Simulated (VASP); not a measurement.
A run of VASP 6.6.1 is set up as follows.

The input INCAR:

```
SYSTEM = MgSe
PREC = Accurate
ENCUT = 600
EDIFF = 1E-6
ISMEAR = 0
SIGMA = 0.02
LREAL = .False.
LASPH = .True.
NELM = 120
ALGO = Normal
ISIF = 2
LWAVE = .False.
LCHARG = .True.
GGA = PS
LELF = .True.
LVHAR = .True.
NBANDS = 16
GGA_COMPAT = .False.
```

The input KPOINTS:

```
regular mesh
0
Gamma
  6 4 6
  0 0 0
```

Contents of POSCAR:

```
MgSe
1.0
    4.1001421225      0.0000000000      0.0000000000
    0.0000000000      5.7984765973      0.0000000000
    0.0000000000      0.0000000000      4.3002940669
Mg Se
2 2
Direct
    0.0000000000      0.0050804117      0.0000000000
    0.5000000000      0.5050804117      0.5000000000
    0.0000000000      0.2449195883      0.5000000000
    0.5000000000      0.7449195883      0.0000000000
```

Potentials or basis: VASP PAW PBE potentials, release 64 (Mg, Se).

Command:

```console
$ cat potpaw_PBE.64/Mg/POTCAR potpaw_PBE.64/Se/POTCAR > POTCAR
$ mpirun -np 1 vasp_std > vasp.out
```

Question: Estimate the pressure.

Answer: 1.1 GPa.

Question: What does it give for the band gap on the k mesh?

Answer: 2.46 eV.

Stress tensor (GPa, compression positive):
```
 2.01  0.00  0.00
 0.00  1.25  0.00
 0.00  0.00 -0.02
```

Caveat: the PAW data sets were made with another functional, which shifts forces and pressure a little. A hybrid or GW would open this gap; PBEsol tends to underestimate it.

Cost: the PBEsol single point behind this (4 atoms in its input) needed 2.1 min of wall time on one MPI rank of Intel Xeon 8259CL. The host was shared with other jobs.
